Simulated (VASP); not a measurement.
# B3Au (R32) in VASP: single point with PBE

Aim: the single point of B3Au with PBE.

Program: VASP 6.6.1. These are calculated values, not measurements. Logs are shortened: lines on timing, memory, paths and dates and some standing lists are left out, and cuts for length are marked.

## (1) The cell of the first run

It takes space group R32 (No. 155, trigonal). Conventional cell: a = 5.041 Å, b = 5.041 Å, c = 6.243 Å, α = 90.00°, β = 90.00°, γ = 120.00°. Within 3.0 Å of Au (site symmetry 32) lie 6 B at 2.26 Å. B (site symmetry 2) has 4 B at 1.96 to 2.29 Å and 2 Au at 2.26 Å within 2.6 Å.

## (2) Single point, PBE

The input, POSCAR:

```
B3Au
1.0
    3.5779340000      0.0000000000      0.0000000000
    0.0265360000      3.5778360000      0.0000000000
    0.0265360000      0.0263410000      3.5777380000
Au B
1 3
Direct
    0.0000000000      0.0000000000      0.0000000000
    0.5000000000      0.2750000000      0.7250000000
    0.7250000000      0.5000000000      0.2750000000
    0.2750000000      0.7250000000      0.5000000000
```

The input, INCAR.step1:

```
PREC     = Accurate       # precision mode
ENCUT    = 420            # plane-wave cutoff, eV
EDIFF    = 1E-6           # SCF threshold, eV
ISMEAR   = -1             # smearing method
SIGMA    = 0.1            # smearing width, eV
LREAL    = F              # projectors in reciprocal space
LASPH    = T              # aspherical terms in the spheres
NELM     = 120            # most SCF steps
ALGO     = Normal         # electronic algorithm
ISIF     = 2              # what is computed and relaxed
LWAVE    = F              # write WAVECAR
LCHARG   = T              # write CHGCAR
LMAXMIX  = 4              # l up to which the mixer works
GGA      = PE             # functional
NBANDS   = 18             # bands
GGA_COMPAT= F            
NEDOS    = 2001           # points of the DOS
LORBIT   = 11             # projections on sites
```

The input, KPOINTS.step1:

```
regular mesh
0
Gamma
  9 9 9
```

The input, INCAR.step2:

```
PREC     = Accurate       # precision mode
ENCUT    = 420            # plane-wave cutoff, eV
EDIFF    = 1E-6           # SCF threshold, eV
ISMEAR   = -5             # smearing method
SIGMA    = 0.1            # smearing width, eV
LREAL    = F              # projectors in reciprocal space
LASPH    = T              # aspherical terms in the spheres
NELM     = 120            # most SCF steps
ALGO     = Normal         # electronic algorithm
ISIF     = 2              # what is computed and relaxed
LWAVE    = F              # write WAVECAR
LCHARG   = F              # write CHGCAR
LMAXMIX  = 4              # l up to which the mixer works
GGA      = PE             # functional
LORBIT   = 11             # projections on sites
NEDOS    = 2001           # points of the DOS
ICHARG   = 11             # starting density
GGA_COMPAT= F
```

The input, KPOINTS.step2:

```
regular mesh
0
Gamma
  14 14 14
```

Potentials or basis: VASP PAW PBE potentials, release 64 (Au, B).

Run with:

```bash
cat potpaw_PBE.64/Au/POTCAR potpaw_PBE.64/B/POTCAR > POTCAR
cp INCAR.step1 INCAR
cp KPOINTS.step1 KPOINTS
mpirun -np 1 vasp_std > vasp.out
cp INCAR.step2 INCAR
cp KPOINTS.step2 KPOINTS
mpirun -np 1 vasp_std > vasp.out
```

OUTCAR:

```text
PREC = Accurate
   ENCUT = 420
   EDIFF = 1E-6
   ISMEAR = -5
   LREAL = F
   LASPH = T
   NELM = 120
   ISIF = 2
   GGA = PE
   LORBIT = 11
   ICHARG = 11

 ion  position               nearest neighbor table
   1  0.000  0.000  0.000-   4 2.26   2 2.26   2 2.26   3 2.26   4 2.26   3 2.26
   2  0.500  0.275  0.725-   3 1.96   4 1.96   1 2.26   1 2.26
   3  0.725  0.500  0.275-   2 1.96   4 1.96   1 2.26   1 2.26
   4  0.275  0.725  0.500-   2 1.96   3 1.96   1 2.26   1 2.26

  LATTYP: Found a trigonal (rhomboedric) cell.
 ALAT       =     3.5779340000
 COS(alpha) =     0.0074165697

  Lattice vectors:

 A1 = (   3.5779340000,   0.0000000000,   0.0000000000)
 A2 = (   0.0265360000,   3.5778360000,   0.0000000000)
 A3 = (   0.0265360000,   0.0263410000,   3.5777380000)

Analysis of symmetry for initial positions (statically):
=====================================================================
 Subroutine PRICEL returns:
 Original cell was already a primitive cell.

 Routine SETGRP: Setting up the symmetry group for a
 trigonal (rhombohedral) supercell.

 Subroutine GETGRP returns: Found  6 space group operations
 (whereof  6 operations were pure point group operations)
 out of a pool of 12 trial point group operations.

The static configuration has the point symmetry D_3 .

Analysis of symmetry for dynamics (positions and initial velocities):
=====================================================================
 Subroutine PRICEL returns:
 Original cell was already a primitive cell.

 Routine SETGRP: Setting up the symmetry group for a
 trigonal (rhombohedral) supercell.

 Subroutine GETGRP returns: Found  6 space group operations
 (whereof  6 operations were pure point group operations)
 out of a pool of 12 trial point group operations.

The dynamic configuration has the point symmetry D_3 .

 Subroutine INISYM returns: Found  6 space group operations
 (whereof  6 operations are pure point group operations),
 and found     1 'primitive' translations

----------------------------------------------------------------------------------------

                                     Primitive cell

  volume of cell :      45.7996

  direct lattice vectors                    reciprocal lattice vectors
     3.577934000  0.000000000  0.000000000     0.279490902 -0.002072921 -0.002057716
     0.026536000  3.577836000  0.000000000     0.000000000  0.279498557 -0.002057801
[... 113 lines left out ...]
  Fermi-wavevector in a.u.,A,eV,Ry     =   1.242027  2.347091 20.988773  1.542631
  Thomas-Fermi vector in A             =   2.376399
   LORBIT       =     11    0 simple, 1 ext, 2 COOP (PROOUT), +10 PAW based schemes
   GGA     = PE    functional components
   LHFCALC =     F    Hartree Fock is set to
   AEXX    =    0.0000 exact exchange contribution
   IVDW    =     0    specifies the selected vdW correction
   LEPSILON=     F    determine dielectric tensor
   LRPA    =     F    only Hartree local field effects (RPA)
 non-spin polarized calculation
 Fermi weights with tetrahedron method with Bloechl corrections
  energy-cutoff  :      420.00
  volume of cell :       45.80
 maximum number of plane-waves:       925

 number of electron      20.0000008 magnetization

 Free energy of the ion-electron system (eV)
  ---------------------------------------------------
  ext. energy  EPLUGINS =         0.00000000
  ---------------------------------------------------
  free energy    TOTEN  =       -18.56047267 eV

  energy without entropy =      -18.56047267  energy(sigma->0) =      -18.56047267

 E-fermi :   6.2444     XC(G=0): -11.4928

 val. band max:        6.3495480090   @ k =  -0.2857   0.2857  -0.0000
 cond. band min:       6.1514233893   @ k =   0.5000   0.1429   0.1429
 fundamental gap:     -0.1981246196
 Fermi energy:         6.2444472180

 k-point     1 :       0.0000    0.0000    0.0000
  band No.  band energies     occupation
      1      -6.1496      2.00000
      2      -0.5197      2.00000
      3      -0.5197      2.00000
      4       0.6119      2.00000
      5       0.6119      2.00000
      6       1.7292      2.00000
      7       2.1970      2.00000
      8       3.9487      2.00000
      9       3.9487      2.00000
     10       6.8624      0.00000
     11       6.8830      0.00000
     12       6.8830      0.00000
     13      12.7227      0.00000
     14      12.7227      0.00000
[... 377 lines left out ...]
      1      -5.1314      2.00000
      2      -1.5297      2.00000
      3      -0.0479      2.00000
      4       0.0413      2.00000
      5       0.4109      2.00000
      6       1.3552      2.00000
      7       1.7076      2.00000
      8       3.2965      2.00000
      9       5.4356      2.00000
     10       5.9504      2.00985
     11       6.8776      0.00000
     12       9.4584      0.00000
     13      10.4775      0.00000
     14      11.7039      0.00000

 [... further k-points ...]

------------------------ aborting loop because EDIFF is reached ----------------------------------------

  FORCE on cell =-STRESS in cart. coord.  units (eV):
  Direction    XX          YY          ZZ          XY          YZ          ZX
  --------------------------------------------------------------------------------------
  -------------------------------------------------------------------------------------
  Total       -3.8419440     -3.8326375     -3.8235313     -0.6274777     -0.6182733     -0.6228747
  in kB     -134.4003274   -134.0747647   -133.7562064    -21.9506589    -21.6286697    -21.7896365
  external PRESSURE =    -134.0770995 kB  Pullay stress =       0.0000000 kB

 VOLUME and BASIS-vectors are now :
 -----------------------------------------------------------------------------
  energy-cutoff  :      420.00
  volume of cell :       45.80
      direct lattice vectors                 reciprocal lattice vectors
     3.577934000  0.000000000  0.000000000     0.279490902 -0.002072921 -0.002057716
     0.026536000  3.577836000  0.000000000     0.000000000  0.279498557 -0.002057801
     0.026536000  0.026341000  3.577738000     0.000000000  0.000000000  0.279506213

 POSITION                                       TOTAL-FORCE (eV/Angst)
 -----------------------------------------------------------------------------------
      0.00000      0.00000      0.00000         0.000000     -0.000000      0.000000
      1.81550      1.00300      2.59386         0.000000      0.863070     -0.869447
      2.61457      1.79616      0.98388        -0.863046      0.006401      0.869447
      1.01644      2.60710      1.78887         0.863046     -0.869471     -0.000000
 -----------------------------------------------------------------------------------
    total drift:                               -0.000001      0.000002     -0.000001

  FREE ENERGIE OF THE ION-ELECTRON SYSTEM (eV)
  ---------------------------------------------------
  free  energy   TOTEN  =       -18.5604726747 eV

  energy  without entropy=      -18.5604726747  energy(sigma->0) =      -18.56047267

 total charge

# of ion       s       p       d       tot
------------------------------------------
    1        0.713   0.543   8.595   9.851
    2        0.680   0.916   0.000   1.596
    3        0.680   0.916   0.000   1.596
    4        0.680   0.916   0.000   1.596
--------------------------------------------------
tot          2.754   3.290   8.595  14.639
```

OUTCAR.step1:

```text
PREC = Accurate
   ENCUT = 420
   EDIFF = 1E-6
   ISMEAR = -1
   LREAL = F
   LASPH = T
   NELM = 120
   ISIF = 2
   GGA = PE
[... 734 lines left out ...]
    total drift:                               -0.000001      0.000002     -0.000001

  FREE ENERGIE OF THE ION-ELECTRON SYSTEM (eV)
  ---------------------------------------------------
  free  energy   TOTEN  =       -18.5866373027 eV

  energy  without entropy=      -18.5285300357  energy(sigma->0) =      -18.55758367

 total charge

# of ion       s       p       d       tot
------------------------------------------
    1        0.714   0.543   8.595   9.853
    2        0.680   0.915   0.000   1.596
    3        0.680   0.915   0.000   1.596
    4        0.680   0.915   0.000   1.596
--------------------------------------------------
tot          2.755   3.290   8.595  14.640
```

Run time: 53 s. Hardware: 1 thread of Intel Xeon (Emerald Rapids), shared host; peak memory 0.25 GiB.

Results:

```
Valence electrons inside the program's atomic spheres : Au 9.85; B 1.60
```

Levels at points of the mesh, in eV from the Fermi level:
```
           k point  band 8  band 9  band 10  band 11  band 12  band 13
(0.00, 0.00, 0.00)   -2.30   -2.30     0.62     0.64     0.64     6.48
(0.50, 0.00, 0.00)   -1.69   -0.99     0.07     0.56     2.77     3.43
(0.50, 0.50, 0.00)   -4.20   -3.59     0.74     0.85     3.28     4.66
(0.50, 0.50, 0.50)   -3.14   -2.32    -2.03    -0.78    -0.78    -0.64
```

Caveat: spin-orbit coupling is left out, which moves the levels of the heavy elements.
